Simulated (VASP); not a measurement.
# Ge (Fd-3m) in VASP: single point with PBE

Aim: the single point of Ge with PBE.

All numbers are computed with VASP 6.6.1; they aren't measurements. Logs are shortened: lines on timing, memory, paths and dates and some standing lists are left out, and cuts for length are marked.

### 1 The cell of the first run

Symmetry: Fd-3m, No. 227, cubic system. Conventional cell: a = 5.761 Å, b = 5.761 Å, c = 5.761 Å, α = 90.00°, β = 90.00°, γ = 90.00°. Ge (site symmetry -43m) has 4 Ge at 2.49 Å within 3.3 Å.

### 2 Single point, PBE

File POSCAR:

```
Ge
1.0
    0.0000000000      2.8805230532      2.8805230532
    2.8805230532      0.0000000000      2.8805230532
    2.8805230532      2.8805230532      0.0000000000
Ge
2
Direct
    0.0000000000      0.0000000000      0.0000000000
    0.2500000000      0.2500000000      0.2500000000
```

File INCAR.step1:

```
SYSTEM = Ge
PREC     = Accurate       ! precision mode
ENCUT    = 410            ! plane-wave cutoff, eV
EDIFF    = 1E-6           ! SCF threshold, eV
ISMEAR   = 0              ! smearing method
SIGMA    = 0.1            ! smearing width, eV
LREAL    = .FALSE.        ! projectors in reciprocal space
LASPH    = .TRUE.         ! aspherical terms in the spheres
NELM     = 120            ! most SCF steps
ALGO     = Normal         ! electronic algorithm
ISIF     = 2              ! what is computed and relaxed
LWAVE    = .FALSE.        ! write WAVECAR
LCHARG   = .TRUE.         ! write CHGCAR
GGA      = PE             ! functional
NBANDS   = 21             ! bands
GGA_COMPAT= .FALSE.      
NEDOS    = 2001           ! points of the DOS
LORBIT   = 11             ! projections on sites
```

File KPOINTS.step1:

```
Automatic mesh
0
G
  12 12 12
  0 0 0
```

File INCAR.step2:

```
SYSTEM = Ge
PREC     = Accurate       ! precision mode
ENCUT    = 410            ! plane-wave cutoff, eV
EDIFF    = 1E-6           ! SCF threshold, eV
ISMEAR   = -5             ! smearing method
SIGMA    = 0.1            ! smearing width, eV
LREAL    = .FALSE.        ! projectors in reciprocal space
LASPH    = .TRUE.         ! aspherical terms in the spheres
NELM     = 120            ! most SCF steps
ALGO     = Normal         ! electronic algorithm
ISIF     = 2              ! what is computed and relaxed
LWAVE    = .FALSE.        ! write WAVECAR
LCHARG   = .FALSE.        ! write CHGCAR
GGA      = PE             ! functional
LORBIT   = 10             ! projections on sites
NEDOS    = 2001           ! points of the DOS
ICHARG   = 11             ! starting density
GGA_COMPAT= .FALSE.
```

File KPOINTS.step2:

```
Automatic mesh
0
G
  18 18 18
  0 0 0
```

Potentials or basis: VASP PAW PBE potentials, release 64 (Ge_d).

Started as:

```sh
$ cat potpaw_PBE.64/Ge_d/POTCAR > POTCAR
$ cp INCAR.step1 INCAR
$ cp KPOINTS.step1 KPOINTS
$ mpirun -np 1 vasp_std > vasp.out
$ cp INCAR.step2 INCAR
$ cp KPOINTS.step2 KPOINTS
$ mpirun -np 1 vasp_std > vasp.out
```

OUTCAR:

```text
SYSTEM = Ge
   PREC = Accurate
   ENCUT = 410
   EDIFF = 1E-6
   ISMEAR = -5
   LREAL = .FALSE.
   LASPH = .TRUE.
   NELM = 120
   ISIF = 2
   GGA = PE
   LORBIT = 10
   ICHARG = 11

 ion  position               nearest neighbor table
   1  0.000  0.000  0.000-   2 2.49   2 2.49   2 2.49   2 2.49
   2  0.250  0.250  0.250-   1 2.49   1 2.49   1 2.49   1 2.49

  LATTYP: Found a face centered cubic cell.
 ALAT       =     5.7610461064

  Lattice vectors:

 A1 = (   0.0000000000,   2.8805230532,   2.8805230532)
 A2 = (   2.8805230532,   0.0000000000,   2.8805230532)
 A3 = (   2.8805230532,   2.8805230532,   0.0000000000)

Analysis of symmetry for initial positions (statically):
=====================================================================
 Subroutine PRICEL returns:
 Original cell was already a primitive cell.

 Routine SETGRP: Setting up the symmetry group for a
 face centered cubic supercell.

 Subroutine GETGRP returns: Found 48 space group operations
 (whereof 24 operations were pure point group operations)
 out of a pool of 48 trial point group operations.

The static configuration has the point symmetry T_d .
 The point group associated with its full space group is O_h .

Analysis of symmetry for dynamics (positions and initial velocities):
=====================================================================
 Subroutine PRICEL returns:
 Original cell was already a primitive cell.

 Routine SETGRP: Setting up the symmetry group for a
 face centered cubic supercell.

 Subroutine GETGRP returns: Found 48 space group operations
 (whereof 24 operations were pure point group operations)
 out of a pool of 48 trial point group operations.

The dynamic configuration has the point symmetry T_d .
 The point group associated with its full space group is O_h .

 Subroutine INISYM returns: Found 48 space group operations
 (whereof 24 operations are pure point group operations),
 and found     1 'primitive' translations

----------------------------------------------------------------------------------------

                                     Primitive cell

  volume of cell :      47.8018

  direct lattice vectors                    reciprocal lattice vectors
     0.000000000  2.880523053  2.880523053    -0.173579586  0.173579586  0.173579586
     2.880523053  0.000000000  2.880523053     0.173579586 -0.173579586  0.173579586
     2.880523053  2.880523053  0.000000000     0.173579586  0.173579586 -0.173579586

  length of vectors
     4.073674769  4.073674769  4.073674769     0.300648663  0.300648663  0.300648663

  position of ions in fractional coordinates (direct lattice)
     0.000000000  0.000000000  0.000000000
     0.250000000  0.250000000  0.250000000

  ion indices of the primitive-cell ions
   primitive index   ion index
                 1           1
                 2           2

----------------------------------------------------------------------------------------

 KPOINTS: Automatic mesh

Automatic generation of k-mesh.
 Grid dimensions read from file:
 generate k-points for:   18   18   18

 Generating k-lattice:

  Cartesian coordinates                     Fractional coordinates (reciprocal lattice)
    -0.009643310  0.009643310  0.009643310     0.055555556  0.000000000  0.000000000
     0.009643310 -0.009643310  0.009643310     0.000000000  0.055555556  0.000000000
     0.009643310  0.009643310 -0.009643310     0.000000000  0.000000000  0.055555556

  Length of vectors
     0.016702703  0.016702703  0.016702703

  Shift w.r.t. Gamma in fractional coordinates (k-lattice)
     0.000000000  0.000000000  0.000000000

 TETIRR: Found    806 inequivalent tetrahedra from    34992

 Subroutine IBZKPT returns following result:
 ===========================================

 Found    195 irreducible k-points:

 Following reciprocal coordinates:
            Coordinates               Weight
  0.000000  0.000000  0.000000      1.000000
  0.055556  0.000000  0.000000      8.000000
  0.111111  0.000000  0.000000      8.000000
  0.166667  0.000000  0.000000      8.000000
  0.222222  0.000000  0.000000      8.000000
  0.277778  0.000000  0.000000      8.000000
[... 16 lines left out ...]
 -0.277778  0.055556  0.000000     24.000000
 -0.222222  0.055556  0.000000     24.000000
 [... further k-points ...]
   k-points           NKPTS =    195   k-points in BZ     NKDIM =    195   number of bands    NBANDS=     18
   number of dos      NEDOS =   2001   number of ions     NIONS =      2
   total plane-waves  NPLWV =  21952
   dimension x,y,z NGX =    28 NGY =   28 NGZ =   28
   dimension x,y,z NGXF=    56 NGYF=   56 NGZF=   56
   ions per type =               2
   NGX,Y,Z   is equivalent  to a cutoff of  11.43, 11.43, 11.43 a.u.
   NGXF,Y,Z  is equivalent  to a cutoff of  22.85, 22.85, 22.85 a.u.
 SYSTEM =  Ge
   PREC   = accura    normal or accurate (medium, high low for compatibility)
   ISTART =      0    job   : 0-new  1-cont  2-samecut
   ICHARG =     11    charge: 1-file 2-atom 10-const
   ISPIN  =      1    spin polarized calculation?
   LNONCOLLINEAR =      F non collinear calculations
   LSORBIT =      F    spin-orbit coupling
   LASPH  =      T    aspherical Exc in radial PAW
   ENCUT  =  410.0 eV  30.13 Ry    5.49 a.u.   6.73  6.73  6.73*2*pi/ulx,y,z
   NELM   =    120;   NELMIN=  2; NELMDL=  0     # of ELM steps
   EDIFF  = 0.1E-05   stopping-criterion for ELM
   LREAL  =      F    real-space projection
   EDIFFG = 0.1E-04   stopping-criterion for IOM
   NSW    =      0    number of steps for IOM
   IBRION =     -1    ionic relax: 0-MD 1-quasi-New 2-CG
   NFREE  =      0    steps in history (QN), initial steepest desc. (CG)
   ISIF   =      2    stress and relaxation
   ISYM   =      2    0-nonsym 1-usesym 2-fastsym
   POTIM  = 0.5000    time-step for ionic-motion
   TEBEG  =    0.0;   TEEND  =   0.0 temperature during run
   PSTRESS=    0.0 pullay stress
   NELECT =      28.0000    total number of electrons
   NUPDOWN=      -1.0000    fix difference up-down
   EMIN   =  10.00;   EMAX   =-10.00  energy-range for DOS
   EFERMI =   0.00;   METHOD = LEGACY
   ISMEAR =    -5;   SIGMA  =   0.10  broadening in eV -4-tet -1-fermi 0-gaus
   EFERMI_NEDOS =   21; number of points for ismear=-14 and -15
   IALGO  =     38    algorithm
   IMIX   =      4    mixing-type and parameters
     AMIX     =   0.40;   BMIX     =  1.00
     AMIX_MAG =   1.60;   BMIX_MAG =  1.00
  volume/ion in A,a.u.               =      23.90       161.29
  Fermi-wavevector in a.u.,A,eV,Ry     =   1.369765  2.588481 25.528025  1.876257
  Thomas-Fermi vector in A             =   2.495611
   LORBIT       =     10    0 simple, 1 ext, 2 COOP (PROOUT), +10 PAW based schemes
   GGA     = PE    functional components
   LHFCALC =     F    Hartree Fock is set to
   AEXX    =    0.0000 exact exchange contribution
   IVDW    =     0    specifies the selected vdW correction
   LEPSILON=     F    determine dielectric tensor
   LRPA    =     F    only Hartree local field effects (RPA)
 non-spin polarized calculation
 Fermi weights with tetrahedron method with Bloechl corrections
  energy-cutoff  :      410.00
  volume of cell :       47.80
 maximum number of plane-waves:       934

 number of electron      27.9999983 magnetization

 Free energy of the ion-electron system (eV)
  ---------------------------------------------------
  ext. energy  EPLUGINS =         0.00000000
  ---------------------------------------------------
  free energy    TOTEN  =        -9.03793207 eV

  energy without entropy =       -9.03793207  energy(sigma->0) =       -9.03793207

 E-fermi :   4.4736     XC(G=0):  -9.6701

 val. band max:        4.4738446466   @ k =   0.0000   0.0000   0.0000
 cond. band min:       4.4738462228   @ k =   0.0000   0.0000   0.0000
 fundamental gap:      0.0000015761
 Fermi energy:         4.4735947161

 k-point     1 :       0.0000    0.0000    0.0000
  band No.  band energies     occupation
      1     -20.2644      2.00000
      2     -20.2644      2.00000
      3     -20.2644      2.00000
      4     -20.2320      2.00000
      5     -20.2320      2.00000
      6     -20.0498      2.00000
[... 10 lines left out ...]
     17       7.0066      0.00000
     18       7.0066      0.00000

 k-point     2 :       0.0556    0.0000    0.0000
  band No.  band energies     occupation
      1     -20.2663      2.00000
      2     -20.2663      2.00000
      3     -20.2640      2.00000
      4     -20.2299      2.00000
      5     -20.2299      2.00000
      6     -20.0533      2.00000
[... 10 lines left out ...]
     17       7.1040      0.00000
     18       7.1423      0.00000

 k-point     3 :       0.1111    0.0000    0.0000
  band No.  band energies     occupation
      1     -20.2703      2.00000
      2     -20.2703      2.00000
      3     -20.2626      2.00000
      4     -20.2242      2.00000
      5     -20.2242      2.00000
      6     -20.0593      2.00000
[... 10 lines left out ...]
     17       7.3519      0.00000
     18       7.6313      0.00000

 k-point     4 :       0.1667    0.0000    0.0000
  band No.  band energies     occupation
      1     -20.2746      2.00000
      2     -20.2746      2.00000
      3     -20.2606      2.00000
      4     -20.2174      2.00000
      5     -20.2174      2.00000
      6     -20.0653      2.00000
[... 375 lines left out ...]
      4     -20.2013      2.00000
      5     -20.1948      2.00000
      6     -20.0847      2.00000
[... 10 lines left out ...]
     17       8.3003      0.00000
     18      11.2569      0.00000

 k-point    23 :      -0.2778    0.0556    0.0000
  band No.  band energies     occupation
      1     -20.2847      2.00000
      2     -20.2823      2.00000
      3     -20.2527      2.00000
      4     -20.2055      2.00000
      5     -20.1985      2.00000
      6     -20.0827      2.00000
[... 10 lines left out ...]
     17       8.2908      0.00000
     18      10.4606      0.00000

 k-point    24 :      -0.2222    0.0556    0.0000
  band No.  band energies     occupation
      1     -20.2822      2.00000
      2     -20.2787      2.00000
      3     -20.2563      2.00000
      4     -20.2107      2.00000
      5     -20.2039      2.00000
      6     -20.0788      2.00000
[... 10 lines left out ...]
     17       8.1413      0.00000
     18       9.6408      0.00000

 [... further k-points ...]

------------------------ aborting loop because EDIFF is reached ----------------------------------------

  FORCE on cell =-STRESS in cart. coord.  units (eV):
  Direction    XX          YY          ZZ          XY          YZ          ZX
  --------------------------------------------------------------------------------------
  -------------------------------------------------------------------------------------
  Total       -0.1972944     -0.1972944     -0.1972944     -0.0000000      0.0000000     -0.0000000
  in kB       -6.6127360     -6.6127360     -6.6127360     -0.0000000      0.0000000     -0.0000000
  external PRESSURE =      -6.6127360 kB  Pullay stress =       0.0000000 kB

 VOLUME and BASIS-vectors are now :
 -----------------------------------------------------------------------------
  energy-cutoff  :      410.00
  volume of cell :       47.80
      direct lattice vectors                 reciprocal lattice vectors
     0.000000000  2.880523053  2.880523053    -0.173579586  0.173579586  0.173579586
     2.880523053  0.000000000  2.880523053     0.173579586 -0.173579586  0.173579586
     2.880523053  2.880523053  0.000000000     0.173579586  0.173579586 -0.173579586

 POSITION                                       TOTAL-FORCE (eV/Angst)
 -----------------------------------------------------------------------------------
      0.00000      0.00000      0.00000        -0.000000     -0.000000     -0.000000
      1.44026      1.44026      1.44026         0.000000      0.000000      0.000000
 -----------------------------------------------------------------------------------
    total drift:                                0.000000      0.000000      0.000000

  FREE ENERGIE OF THE ION-ELECTRON SYSTEM (eV)
  ---------------------------------------------------
  free  energy   TOTEN  =        -9.0379320727 eV

  energy  without entropy=       -9.0379320727  energy(sigma->0) =       -9.03793207

 total charge

# of ion       s       p       d       tot
------------------------------------------
    1        1.136   1.209  10.015  12.361
    2        1.136   1.209  10.015  12.361
--------------------------------------------------
tot          2.273   2.418  20.031  24.722
```

Run time: 96 s. Hardware: 1 thread of Intel Xeon 8481C, shared host; peak memory 0.22 GiB.

What came out:

| Property | Result |
| --- | --- |
| Valence electrons inside the program's atomic spheres | Ge 12.36 |
